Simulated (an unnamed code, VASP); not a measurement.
GaP in VASP and in the unnamed code

```
Ga P
1.0
     3.89267    0.00000    0.00000
     0.00000    5.50507    0.00000
     0.00000    0.00000   24.73169
Ga P
6 6
Direct
  0.50000 0.44631 0.32036
  0.00000 0.01821 0.37830
  0.50000 0.51509 0.46213
  0.00000 0.01509 0.53787
  0.50000 0.51820 0.62170
  0.00000 0.94630 0.67964
  0.00000 0.23902 0.29474
  0.50000 0.76805 0.38277
  0.00000 0.26334 0.45926
  0.50000 0.76334 0.54074
  0.00000 0.26804 0.61724
  0.50000 0.73901 0.70526
```

Alike in both runs: functional PBE; k mesh 7 × 5 × 1; occupations gaussian, width 0.05 eV; no spin polarisation.

The unnamed code relaxed the structure, and its values are those at the end. VASP's run is a single point on that final structure, the one shown.

|  | VASP | unnamed code |
| --- | --- | --- |
| version | VASP 6.6.1 | unnamed code |
| potentials or method | VASP PAW PBE potentials, release 64 (Ga_d, P) | scalar-relativistic, plane waves, PAW |
| plane-wave cutoff (eV) | 520 | 420 |
| valence electrons in the cell | 108 | 108 |

|  | VASP | unnamed code | unnamed code less VASP |
| --- | --- | --- | --- |
| gap on the k mesh at the Fermi level (eV) | 1.21 | 1.21 | +0.002 |
| least direct gap on the mesh (eV) | 1.75 | 1.75 | -0.003 |
| rms of the force components (eV/Å) | 0.005 | 0.005 | +0.0006 |

The unnamed code's warnings: xc potential rough in thin density.

Cost of the runs:

- unnamed code: 6.8 min of wall time on 1 thread of an AMD EPYC 7R43 (Zen 3), started by `dft run input.yaml --threads 1 --pin off --max-ram 2560MiB --backend cpu --events-out ev --progress --plain --runs-dir out`.

Each time is that of a single run on a shared host, so it is rough. The unnamed code's time covers its whole relaxation, of 6 steps. The unnamed code was a development build. These times show the scale of the cost.
